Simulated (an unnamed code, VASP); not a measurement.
**Two plane-wave programs on Na2AlGeP3O12**

The input INCAR:

```
PREC = Accurate ; ENCUT = 520
EDIFF = 1E-8 ; ISMEAR = -1
SIGMA = 0.02 ; LREAL = Auto
LASPH = T ; NELM = 60
ALGO = Normal ; ISIF = 2
LWAVE = F ; LCHARG = F
GGA = PE ; LEFG = T
NBANDS = 143 ; LUSENCCL = F
```

KPOINTS

```
Automatic mesh
0
Gamma
  3 3 3
```

Contents of POSCAR:

```
Na2AlGeP3O12
1.0
    7.3631692128     -4.2128290889      0.0000000000
    7.3631692128      4.2128290889      0.0000000000
   -4.8840134091      0.0000000000      7.1975065586
Na Al Ge P O
4 2 2 6 24
Direct
    0.3871496500      0.6139055600      0.7489483800
    0.6139055600      0.3871496500      0.2489483800
    0.9993161900      0.4986264800      0.4964489900
    0.4986264800      0.9993161900      0.9964489900
    0.8583883100      0.3532424700      0.0612139100
    0.3532424700      0.8583883100      0.5612139100
    0.1422541500      0.6490695800      0.9432202700
    0.6490695800      0.1422541500      0.4432202700
    0.7539370300      0.5380564800      0.7518607800
    0.0378543100      0.9660012500      0.7537392000
    0.4652594900      0.2450683700      0.7549909500
    0.9660012500      0.0378543100      0.2537392000
    0.5380564800      0.7539370300      0.2518607800
    0.2450683700      0.4652594900      0.2549909500
    0.7689599200      0.5073738900      0.9179261700
    0.0079554700      0.1396319300      0.9231984600
    0.6364597500      0.2776636100      0.9291354600
    0.1396319300      0.0079554700      0.4231984600
    0.5073738900      0.7689599200      0.4179261700
    0.2776636100      0.6364597500      0.4291354600
    0.2391294100      0.4845979300      0.0808625200
    0.9818965400      0.8604847700      0.0749069500
    0.3620299100      0.7298324900      0.0695349100
    0.8604847700      0.9818965400      0.5749069500
    0.4845979300      0.2391294100      0.5808625200
    0.7298324900      0.3620299100      0.5695349100
    0.0704121000      0.4362490400      0.2277980600
    0.9300767200      0.2221749600      0.2289254000
    0.7194096000      0.5730018200      0.2269482200
    0.2221749600      0.9300767200      0.7289254000
    0.4362490400      0.0704121000      0.7277980600
    0.5730018200      0.7194096000      0.7269482200
    0.9323711100      0.5618131100      0.7702067000
    0.0678503600      0.7747164400      0.7694038400
    0.2774223500      0.4303574800      0.7707308600
    0.7747164400      0.0678503600      0.2694038400
    0.5618131100      0.9323711100      0.2702067000
    0.4303574800      0.2774223500      0.2707308600
```

Input for the unnamed code:

```yaml
crystal:
  lattice:
    - [7.3631692128, -4.2128290889, 0.0]
    - [7.3631692128, 4.2128290889, 0.0]
    - [-4.8840134091, 0.0, 7.1975065586]
  atoms:
    - { symbol: Na, position: [0.38714965, 0.61390556, 0.74894838] }
    - { symbol: Na, position: [0.61390556, 0.38714965, 0.24894838] }
    - { symbol: Na, position: [0.99931619, 0.49862648, 0.49644899] }
    - { symbol: Na, position: [0.49862648, 0.99931619, 0.99644899] }
    - { symbol: Al, position: [0.85838831, 0.35324247, 0.06121391] }
    - { symbol: Al, position: [0.35324247, 0.85838831, 0.56121391] }
    - { symbol: Ge, position: [0.14225415, 0.64906958, 0.94322027] }
    - { symbol: Ge, position: [0.64906958, 0.14225415, 0.44322027] }
    - { symbol: P, position: [0.75393703, 0.53805648, 0.75186078] }
    - { symbol: P, position: [0.03785431, 0.96600125, 0.7537392] }
    - { symbol: P, position: [0.46525949, 0.24506837, 0.75499095] }
    - { symbol: P, position: [0.96600125, 0.03785431, 0.2537392] }
    - { symbol: P, position: [0.53805648, 0.75393703, 0.25186078] }
    - { symbol: P, position: [0.24506837, 0.46525949, 0.25499095] }
    - { symbol: O, position: [0.76895992, 0.50737389, 0.91792617] }
    - { symbol: O, position: [0.00795547, 0.13963193, 0.92319846] }
    - { symbol: O, position: [0.63645975, 0.27766361, 0.92913546] }
    - { symbol: O, position: [0.13963193, 0.00795547, 0.42319846] }
    - { symbol: O, position: [0.50737389, 0.76895992, 0.41792617] }
    - { symbol: O, position: [0.27766361, 0.63645975, 0.42913546] }
    - { symbol: O, position: [0.23912941, 0.48459793, 0.08086252] }
    - { symbol: O, position: [0.98189654, 0.86048477, 0.07490695] }
    - { symbol: O, position: [0.36202991, 0.72983249, 0.06953491] }
    - { symbol: O, position: [0.86048477, 0.98189654, 0.57490695] }
    - { symbol: O, position: [0.48459793, 0.23912941, 0.58086252] }
    - { symbol: O, position: [0.72983249, 0.36202991, 0.56953491] }
    - { symbol: O, position: [0.0704121, 0.43624904, 0.22779806] }
    - { symbol: O, position: [0.93007672, 0.22217496, 0.2289254] }
    - { symbol: O, position: [0.7194096, 0.57300182, 0.22694822] }
    - { symbol: O, position: [0.22217496, 0.93007672, 0.7289254] }
    - { symbol: O, position: [0.43624904, 0.0704121, 0.72779806] }
    - { symbol: O, position: [0.57300182, 0.7194096, 0.72694822] }
    - { symbol: O, position: [0.93237111, 0.56181311, 0.7702067] }
    - { symbol: O, position: [0.06785036, 0.77471644, 0.76940384] }
    - { symbol: O, position: [0.27742235, 0.43035748, 0.77073086] }
    - { symbol: O, position: [0.77471644, 0.06785036, 0.26940384] }
    - { symbol: O, position: [0.56181311, 0.93237111, 0.2702067] }
    - { symbol: O, position: [0.43035748, 0.27742235, 0.27073086] }
kpoints:
  mp_grid: { grid: [3, 3, 3] }
scf:
  occupations: { method: fermi_dirac, width: 0.02 }
hamiltonian:
  xc: pbe
  pseudopotentials: { kind: paw }
output:
  forces: true
  stress: true
  populations: true
  efg:
    quadrupole_moments_barn: { Na: 0.104, Al: 0.1466, Ge: -0.196, O: -0.02558 }
    contact_densities: true
```

Alike in both runs: task electric field gradients; functional PBE; k mesh 3 × 3 × 3; occupations fermi-dirac, width 0.02 eV; no spin polarisation.

|  | VASP | unnamed code |
| --- | --- | --- |
| version | VASP 6.6.1 | unnamed code |
| potentials or method | VASP PAW PBE potentials, release 64 (Na_pv, Al, Ge_d, P, O) | plane-wave PAW, scalar-relativistic |
| plane-wave cutoff (eV) | 520 | 420 |
| valence electrons in the cell | 236 | 244 |

|  | VASP | unnamed code | unnamed code less VASP |
| --- | --- | --- | --- |
| gap on the k mesh at the Fermi level (eV) | 2.94 | 2.96 | +0.022 |
| pressure (GPa) | 0.4 | 0.9 | +0.56 |
| traceless stress, the component that is largest in VASP (GPa) | 0.18 | 0.16 | -0.014 |
| rms of the force components (eV/Å) | 0.076 | 0.091 | +0.0149 |
| size of Vzz on the site where it differs most (V/Å²) | 101.5 | 105.6 | +4.06 |

Atom by atom the forces differ by 0.040 eV/Å (rms over components). VASP's potentials hold 236 valence electrons a cell and the unnamed code's 244, so a difference there can come from the potentials and not from the codes.

How long it took:

|  | unnamed code | VASP |
| --- | --- | --- |
| wall time | 170 s | not given |
| run on | 1 thread | 1 MPI rank |
| processor | Arm Neoverse V1 | AMD EPYC 7R13 (Zen 3) |
| GPUs | none | 1 NVIDIA H100 GPU |
| launch command | `dft run input.yaml --threads 1 --pin off --max-ram 2560MiB --backend cpu --events-out ev --progress --plain --runs-dir out` | `mpirun -np 1 vasp_std > vasp.out` |

Each run was timed once on a host shared with other jobs, which can slow it. A time includes anything else that the run computed. The unnamed code was a development build. These times show the scale of the cost.
